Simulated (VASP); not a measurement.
# SbO4 (P4mm) in VASP: relaxation of cell and atoms with PBE

Aim: the relaxation of cell and atoms of SbO4 with PBE.

Program: VASP 6.6.1. These are calculated values, not measurements. Logs are shortened: lines on timing, memory, paths and dates and some standing lists are left out, and cuts for length are marked.

## Step 1: The cell of the first run

It takes space group P4mm (No. 99, tetragonal). Conventional cell: a = 4.101 Å, b = 4.101 Å, c = 4.625 Å, α = 90.00°, β = 90.00°, γ = 90.00°. Within 2.7 Å of Sb (site symmetry 4mm) lie 4 O at 2.07 Å. O (site symmetry 2mm) has 1 O at 1.82 Å and 2 Sb at 2.07 Å within 2.4 Å. O (site symmetry 2mm) has 1 O at 1.82 Å within 2.4 Å.

The cell was generated, and may not be a known phase.

## Step 2: Relaxation of cell and atoms, PBE

Input file INCAR:

```
PREC = Accurate ; ENCUT = 600
EDIFF = 1E-7 ; ISMEAR = 0
SIGMA = 0.2 ; LREAL = F
LASPH = T ; NELM = 120
ALGO = Normal ; ISIF = 3
LWAVE = F ; LCHARG = F
GGA = PE ; IBRION = 2
NSW = 36 ; EDIFFG = -0.08
GGA_COMPAT = F ; NELMIN = 4
```

Input file KPOINTS:

```
Automatic mesh
0
Gamma
  4 4 4
```

Input file POSCAR:

```
SbO4
1.0
    4.1005294600      0.0000000000      0.0000000000
    0.0000000000      4.1005294600      0.0000000000
    0.0000000000      0.0000000000      4.6248062500
Sb O
1 4
Direct
    0.5000000000      0.5000000000      0.8343251900
    0.5000000000      0.0000000000      0.9018868700
    0.0000000000      0.5000000000      0.9018868700
    0.5000000000      0.0000000000      0.2956670400
    0.0000000000      0.5000000000      0.2956670400
```

Potentials or basis: VASP PAW PBE potentials, release 64 (Sb, O).

Launch:

```
> cat potpaw_PBE.64/Sb/POTCAR potpaw_PBE.64/O/POTCAR > POTCAR
> mpirun -np 1 vasp_std > vasp.out
```

OUTCAR:

```text
PREC = Accurate
   ENCUT = 600
   EDIFF = 1E-7
   ISMEAR = 0
   LREAL = F
   LASPH = T
   NELM = 120
   ISIF = 3
   GGA = PE
   IBRION = 2
   NSW = 36
   EDIFFG = -0.08
   NELMIN = 4

 ion  position               nearest neighbor table
   1  0.500  0.500  0.834-   2 2.07   3 2.07   2 2.07   3 2.07
   2  0.500  0.000  0.902-   4 1.82   1 2.07   1 2.07
   3  0.000  0.500  0.902-   5 1.82   1 2.07   1 2.07
   4  0.500  0.000  0.296-   2 1.82
   5  0.000  0.500  0.296-   3 1.82

  LATTYP: Found a simple tetragonal cell.
 ALAT       =     4.1005294600
 C/A-ratio  =     1.1278558769

  Lattice vectors:

 A1 = (   4.1005294600,   0.0000000000,   0.0000000000)
 A2 = (   0.0000000000,   4.1005294600,   0.0000000000)
 A3 = (   0.0000000000,   0.0000000000,   4.6248062500)

Analysis of symmetry for initial positions (statically):
=====================================================================
 Subroutine PRICEL returns:
 Original cell was already a primitive cell.

 Routine SETGRP: Setting up the symmetry group for a
 simple tetragonal supercell.

 Subroutine GETGRP returns: Found  8 space group operations
 (whereof  8 operations were pure point group operations)
 out of a pool of 16 trial point group operations.

The static configuration has the point symmetry C_4v.

Analysis of symmetry for dynamics (positions and initial velocities):
=====================================================================
 Subroutine PRICEL returns:
 Original cell was already a primitive cell.

 Routine SETGRP: Setting up the symmetry group for a
 simple tetragonal supercell.

 Subroutine GETGRP returns: Found  8 space group operations
 (whereof  8 operations were pure point group operations)
 out of a pool of 16 trial point group operations.

The dynamic configuration has the point symmetry C_4v.

 Subroutine INISYM returns: Found  8 space group operations
 (whereof  8 operations are pure point group operations),
 and found     1 'primitive' translations

----------------------------------------------------------------------------------------

                                     Primitive cell

  volume of cell :      77.7631

  direct lattice vectors                    reciprocal lattice vectors
     4.100529460  0.000000000  0.000000000     0.243870946  0.000000000  0.000000000
     0.000000000  4.100529460  0.000000000     0.000000000  0.243870946  0.000000000
     0.000000000  0.000000000  4.624806250     0.000000000  0.000000000  0.216225274

  length of vectors
     4.100529460  4.100529460  4.624806250     0.243870946  0.243870946  0.216225274

  position of ions in fractional coordinates (direct lattice)
     0.500000000  0.500000000  0.834325190
     0.500000000  0.000000000  0.901886870
     0.000000000  0.500000000  0.901886870
     0.500000000  0.000000000  0.295667040
     0.000000000  0.500000000  0.295667040

  ion indices of the primitive-cell ions
   primitive index   ion index
                 1           1
                 2           2
                 3           3
                 4           4
                 5           5

----------------------------------------------------------------------------------------

 KPOINTS: Automatic mesh

Automatic generation of k-mesh.
 Grid dimensions read from file:
 generate k-points for:    4    4    4

 Generating k-lattice:

  Cartesian coordinates                     Fractional coordinates (reciprocal lattice)
     0.060967737  0.000000000  0.000000000     0.250000000  0.000000000  0.000000000
     0.000000000  0.060967737  0.000000000     0.000000000  0.250000000  0.000000000
     0.000000000  0.000000000  0.054056319     0.000000000  0.000000000  0.250000000

  Length of vectors
     0.060967737  0.060967737  0.054056319

  Shift w.r.t. Gamma in fractional coordinates (k-lattice)
     0.000000000  0.000000000  0.000000000

 Subroutine IBZKPT returns following result:
 ===========================================

 Found     18 irreducible k-points:

 Following reciprocal coordinates:
            Coordinates               Weight
  0.000000  0.000000  0.000000      1.000000
  0.250000  0.000000  0.000000      4.000000
  0.500000  0.000000  0.000000      2.000000
  0.250000  0.250000  0.000000      4.000000
  0.500000  0.250000  0.000000      4.000000
  0.500000  0.500000  0.000000      1.000000
[... 10 lines left out ...]
  0.500000  0.250000  0.500000      4.000000
  0.500000  0.500000  0.500000      1.000000
   k-points           NKPTS =     18   k-points in BZ     NKDIM =     18   number of bands    NBANDS=     18
   number of dos      NEDOS =    301   number of ions     NIONS =      5
   total plane-waves  NPLWV =  51840
   dimension x,y,z NGX =    36 NGY =   36 NGZ =   40
   dimension x,y,z NGXF=    72 NGYF=   72 NGZF=   80
   ions per type =               1   4
   NGX,Y,Z   is equivalent  to a cutoff of  14.60, 14.60, 14.38 a.u.
   NGXF,Y,Z  is equivalent  to a cutoff of  29.19, 29.19, 28.76 a.u.
 SYSTEM =  unknown system
   PREC   = accura    normal or accurate (medium, high low for compatibility)
   ISTART =      0    job   : 0-new  1-cont  2-samecut
   ICHARG =      2    charge: 1-file 2-atom 10-const
   ISPIN  =      1    spin polarized calculation?
   LNONCOLLINEAR =      F non collinear calculations
   LSORBIT =      F    spin-orbit coupling
   LASPH  =      T    aspherical Exc in radial PAW
   ENCUT  =  600.0 eV  44.10 Ry    6.64 a.u.   8.19  8.19  9.24*2*pi/ulx,y,z
   NELM   =    120;   NELMIN=  4; NELMDL= -5     # of ELM steps
   EDIFF  = 0.1E-06   stopping-criterion for ELM
   LREAL  =      F    real-space projection
   EDIFFG = -.8E-01   stopping-criterion for IOM
   NSW    =     36    number of steps for IOM
   IBRION =      2    ionic relax: 0-MD 1-quasi-New 2-CG
   NFREE  =      1    steps in history (QN), initial steepest desc. (CG)
   ISIF   =      3    stress and relaxation
   ISYM   =      2    0-nonsym 1-usesym 2-fastsym
   POTIM  = 0.5000    time-step for ionic-motion
   TEBEG  =    0.0;   TEEND  =   0.0 temperature during run
   PSTRESS=    0.0 pullay stress
   NELECT =      29.0000    total number of electrons
   NUPDOWN=      -1.0000    fix difference up-down
   EMIN   =  10.00;   EMAX   =-10.00  energy-range for DOS
   EFERMI =   0.00;   METHOD = LEGACY
   ISMEAR =     0;   SIGMA  =   0.20  broadening in eV -4-tet -1-fermi 0-gaus
   EFERMI_NEDOS =   21; number of points for ismear=-14 and -15
   IALGO  =     38    algorithm
   IMIX   =      4    mixing-type and parameters
     AMIX     =   0.40;   BMIX     =  1.00
     AMIX_MAG =   1.60;   BMIX_MAG =  1.00
  volume/ion in A,a.u.               =      15.55       104.95
  Fermi-wavevector in a.u.,A,eV,Ry     =   1.178374  2.226803 18.892567  1.388564
  Thomas-Fermi vector in A             =   2.314704
   LORBIT       =      0    0 simple, 1 ext, 2 COOP (PROOUT), +10 PAW based schemes
   GGA     = PE    functional components
   LHFCALC =     F    Hartree Fock is set to
   AEXX    =    0.0000 exact exchange contribution
   IVDW    =     0    specifies the selected vdW correction
   LEPSILON=     F    determine dielectric tensor
   LRPA    =     F    only Hartree local field effects (RPA)
 conjugate gradient relaxation of ions
 non-spin polarized calculation
 Gauss-broadening in eV      SIGMA  =   0.20
  energy-cutoff  :      600.00
  volume of cell :       77.76
 maximum number of plane-waves:      2624
 NGX is ok and might be reduce to    36

--------------------------------------- Ionic step        1  -------------------------------------------

 number of electron      28.9999987 magnetization

 Free energy of the ion-electron system (eV)
  ---------------------------------------------------
  ext. energy  EPLUGINS =         0.00000000
  ---------------------------------------------------
  free energy    TOTEN  =       -21.32530071 eV

  energy without entropy =      -21.19943753  energy(sigma->0) =      -21.26236912

------------------------ aborting loop because EDIFF is reached ----------------------------------------

  FORCE on cell =-STRESS in cart. coord.  units (eV):
  Direction    XX          YY          ZZ          XY          YZ          ZX
  --------------------------------------------------------------------------------------
  -------------------------------------------------------------------------------------
  Total        1.9054135      1.9054135    -11.9829806      0.0000000      0.0000000     -0.0000000
  in kB       39.2578405     39.2578405   -246.8891610      0.0000000      0.0000000     -0.0000000
  external PRESSURE =     -56.1244933 kB  Pullay stress =       0.0000000 kB
[... 98 lines left out ...]
  FREE ENERGIE OF THE ION-ELECTRON SYSTEM (eV)
  ---------------------------------------------------
  free  energy   TOTEN  =       -23.5752099288 eV

  energy  without entropy=      -23.4971374699  energy(sigma->0) =      -23.53617370

 E-fermi :   2.7982     XC(G=0):  -9.2167

 val. band max:        2.7970937141   @ k =   0.2500   0.0000   0.5000
 cond. band min:       2.8021735638   @ k =   0.2500   0.2500   0.2500
 fundamental gap:      0.0050798497
 Fermi energy:         2.7982220897

 k-point     1 :       0.0000    0.0000    0.0000
  band No.  band energies     occupation
      1     -20.1250      2.00000
      2     -19.7260      2.00000
      3     -11.7550      2.00000
      4     -11.3167      2.00000
      5      -7.0114      2.00000
      6      -4.5574      2.00000
[... 355 lines left out ...]
      5      -7.1224      2.00000
      6      -3.4428      2.00000
[... 10 lines left out ...]
     17       4.5559      0.00000
     18       4.7894      0.00000

[... ionic steps 4 to 14 ...]

--------------------------------------- Ionic step       15  -------------------------------------------

 number of electron      28.9999989 magnetization

------------------------ aborting loop because EDIFF is reached ----------------------------------------
[... 34 lines left out ...]
--------------------------------------- Ionic step       16  -------------------------------------------

 number of electron      28.9999987 magnetization

 E-fermi :   4.3120     XC(G=0):  -9.9999

 val. band max:        4.2816491337   @ k =   0.5000   0.2500   0.2500
 cond. band min:       4.3744324677   @ k =   0.5000   0.5000   0.5000
 fundamental gap:      0.0927833340
 Fermi energy:         4.3120447238

 k-point     1 :       0.0000    0.0000    0.0000
  band No.  band energies     occupation
      1     -18.9741      2.00000
      2     -18.2747      2.00000
      3     -10.7708      2.00000
      4     -10.0678      2.00000
      5      -6.5126      2.00000
      6      -3.4748      2.00000
[... 405 lines left out ...]
--------------------------------------- Ionic step       17  -------------------------------------------

 number of electron      28.9999986 magnetization

 Free energy of the ion-electron system (eV)
  ---------------------------------------------------
  ext. energy  EPLUGINS =         0.00000000
  ---------------------------------------------------
  free energy    TOTEN  =       -25.25281938 eV

  energy without entropy =      -25.19099450  energy(sigma->0) =      -25.22190694

 E-fermi :   4.4026     XC(G=0): -10.0480

 val. band max:        4.3666142229   @ k =   0.5000   0.2500   0.2500
 cond. band min:       4.4686406862   @ k =   0.5000   0.5000   0.5000
 fundamental gap:      0.1020264633
 Fermi energy:         4.4026024752

 k-point     1 :       0.0000    0.0000    0.0000
  band No.  band energies     occupation
      1     -18.8709      2.00000
      2     -18.1388      2.00000
      3     -10.7400      2.00000
      4     -10.0091      2.00000
      5      -6.4559      2.00000
      6      -3.3902      2.00000
[... 399 lines left out ...]
  FREE ENERGIE OF THE ION-ELECTRON SYSTEM (eV)
  ---------------------------------------------------
  free  energy   TOTEN  =       -25.2528193826 eV

  energy  without entropy=      -25.1909945010  energy(sigma->0) =      -25.22190694

 reached required accuracy - stopping structural energy minimisation
```

Wall time 6.4 min (1 thread of Intel Xeon (Emerald Rapids), shared host); peak memory 0.24 GiB.

Results:

| Item | Value |
| --- | --- |
| Free energy | -25.2528 eV |
| Relaxed volume | 12.75 Å³/atom |
| Relaxed cell | a = 4.085 Å, b = 4.085 Å, c = 3.822 Å, α = 90.00°, β = 90.00°, γ = 90.00° |
| Space group after relaxing (to 0.1 Å) | P4/mmm (No. 123) |
| Energy gained by relaxing | 785.5 meV/atom |
| Ionic steps | 17 |
| Pressure after relaxing | 0.1 GPa |
| Largest force after relaxing | 0.036 eV/Å |
| Band gap on the k mesh | zero (an odd number of electrons rules out a gap without spin polarisation) |

Forces on the atoms (eV/Å):
```
Sb   0.000  0.000  0.036
O    0.000  0.000 -0.001
O    0.000  0.000 -0.001
O    0.000  0.000 -0.017
O    0.000  0.000 -0.017
```

Step by step:
```csv
step,energy change (eV),largest force (eV/Å),pressure (GPa),volume (Å³)
1,0.0000,2.6166,-5.61,77.76
2,-2.2479,1.8817,5.98,71.32
3,-2.2499,1.9172,6.67,71.16
4,-2.6293,1.6541,0.55,75.78
5,-2.6563,2.0161,-1.21,78.20
6,-2.7108,1.7706,-10.58,80.36
7,-2.7874,1.1939,-6.90,79.36
8,-3.0746,1.4256,-6.09,75.28
9,-3.5508,0.8889,2.55,63.87
10,-3.7107,0.6979,4.56,61.49
11,-3.7127,0.7141,4.82,61.21
12,-3.8740,0.5969,0.19,63.43
13,-3.9049,0.5754,-2.65,65.22
14,-3.8902,1.0736,1.93,64.39
15,-3.9207,0.1409,-0.81,64.86
16,-3.9255,0.0944,-0.40,64.35
17,-3.9275,0.0364,0.08,63.77
```

Final structure:
```
Sb O
1.0
     4.08478    0.00000    0.00000
     0.00000    4.08478    0.00000
     0.00000    0.00000    3.82178
Sb O
1 4
Direct
  0.50000 0.50000 0.64485
  0.50000 0.00000 0.96334
  0.00000 0.50000 0.96334
  0.50000 0.00000 0.32895
  0.00000 0.50000 0.32895
```

Levels at points of the mesh, in eV from the Fermi level:
| k point | band 13 | band 14 | band 15 | band 16 | band 17 | band 18 |
| --- | --- | --- | --- | --- | --- | --- |
| (0.00, 0.00, 0.00) | -1.54 | 0.08 | 0.08 | 3.49 | 4.50 | 4.50 |
| (0.50, 0.00, 0.00) | -1.31 | -0.28 | -0.22 | 4.29 | 4.49 | 5.45 |
| (0.50, 0.50, 0.00) | -1.02 | -0.60 | 0.50 | 4.03 | 4.03 | 6.74 |
| (0.00, 0.00, 0.50) | -4.13 | -0.55 | -0.55 | 0.15 | 3.94 | 3.97 |
| (0.50, 0.00, 0.50) | -1.59 | -0.99 | 0.56 | 1.87 | 2.32 | 4.23 |
| (0.50, 0.50, 0.50) | -1.01 | 0.07 | 1.44 | 1.44 | 1.99 | 3.93 |

Caveat: the k points lie up to 0.41 Å⁻¹ apart in the final cell, too coarse for converged energies and pressures of a metal; the volume moved by over 15 % at a fixed basis, so the end points are rough; spin-orbit coupling is left out, which moves the levels of the heavy elements; an odd number of electrons without spin polarisation forces a metal; a magnetic or distorted state may lie lower; the relaxation stopped at a loose force limit of 0.08 eV/Å, so its end isn't a converged minimum.

The gap in the log of VASP goes by the Fermi energy; the results here count the filled bands.